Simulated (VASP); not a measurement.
CsPbI2Br, 5 atoms in the cell. It takes space group P4/mmm (No. 123, tetragonal). Conventional cell: a = 6.365 Å, b = 6.365 Å, c = 5.924 Å, α = 90.00°, β = 90.00°, γ = 90.00°. Cs (site symmetry 4/mmm) has 8 I at 4.35 Å and 4 Br at 4.50 Å and 8 Pb at 5.39 Å and 2 Cs at 5.92 Å within 6.0 Å. Pb (site symmetry 4/mmm) has 2 Br at 2.96 Å and 4 I at 3.18 Å within 3.9 Å. Within 4.6 Å of I (site symmetry mmm) lie 2 Pb at 3.18 Å and 4 Cs at 4.35 Å and 4 Br at 4.35 Å and 4 I at 4.50 Å. Within 3.9 Å of Br (site symmetry 4/mmm) lie 2 Pb at 2.96 Å. 

```yaml
Program: VASP 6.6.1
Task: single point
Functional: r2SCAN
Potentials_or_basis: VASP PAW PBE potentials, release 64 (Cs_sv, Pb_d, I, Br)
Cutoff: 520 eV
k_mesh: 4 × 4 × 4
Occupations: gaussian, width 0.01 eV
Spin: no spin polarisation
Dipole_correction: no
Further_INCAR_settings: ALGO = Normal; EDIFF = 1e-07; NBANDS = 30
```

Potentials or basis: VASP PAW PBE potentials, release 64 (Cs_sv, Pb_d, I, Br).

Launch:

```bash
$ cat potpaw_PBE.64/Cs_sv/POTCAR potpaw_PBE.64/Pb_d/POTCAR potpaw_PBE.64/I/POTCAR potpaw_PBE.64/Br/POTCAR > POTCAR
$ cp INCAR.step1 INCAR
$ mpirun -np 1 vasp_std > vasp.out
$ cp INCAR.step2 INCAR
$ mpirun -np 1 vasp_std > vasp.out
```

Hardware: 1 thread of Intel(R) Xeon(R) Platinum 8259CL CPU @ 2.50GHz (Skylake/Cascade Lake) (shared host).

Question: How long does it take, and how much memory?

Answer: It took 6.5 min on 1 thread of Intel(R) Xeon(R) Platinum 8259CL CPU @ 2.50GHz (Skylake/Cascade Lake), with other jobs on the host, peak memory 0.46 GiB. Counts: k points 18.
